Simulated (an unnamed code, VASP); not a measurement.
# TiS2: VASP beside the unnamed code

```
CELL_PARAMETERS angstrom
3.32111 0.00000 0.00000
-1.66055 2.87616 0.00000
0.00000 0.00000 25.66000
ATOMIC_POSITIONS crystal
S 0.33333 0.66667 0.30670
S 0.66667 0.33333 0.41957
Ti 0.00000 0.00000 0.36338
```

Alike in both runs: task single point; functional revPBE; dispersion D3(BJ); k mesh 12 × 12 × 1; occupations gaussian, width 0.04 eV; no spin polarisation.

```csv
,VASP,unnamed code
version,VASP 6.6.1,unnamed code
potentials or method,"VASP PAW PBE potentials, release 64 (S, Ti_sv), cutoff 400 eV","scalar-relativistic, plane waves, PAW"
valence electrons in the cell,24,24
```

```tsv
	VASP	unnamed code	unnamed code less VASP
gap on the k mesh at the Fermi level (eV)	none	none	-
rms of the force components (eV/Å)	0.058	0.054	-0.0043
```

VASP's potentials were made for PBE, not for revPBE. A gap of «none» marks a metal or a gap that the smearing closes. The unnamed code's warnings: xc potential rough in thin density.

Cost of the runs:

|  | VASP | unnamed code |
| --- | --- | --- |
| wall time | not given | 3.3 s |
| run on | 1 core | 2 threads |
| processor | Intel Xeon Platinum 8375C (Ice Lake) | Intel Xeon 6975P-C (Granite Rapids) |
| launch command | `mpirun -np 1 vasp_std > vasp.out` | `dft run input.yaml --threads 2 --pin off --max-ram 5120MiB --backend cpu --events-out ev --progress --plain --runs-dir out` |

Each run was timed once on a host shared with other jobs, which can slow it. A time includes anything else that the run computed. The unnamed code was a development build.
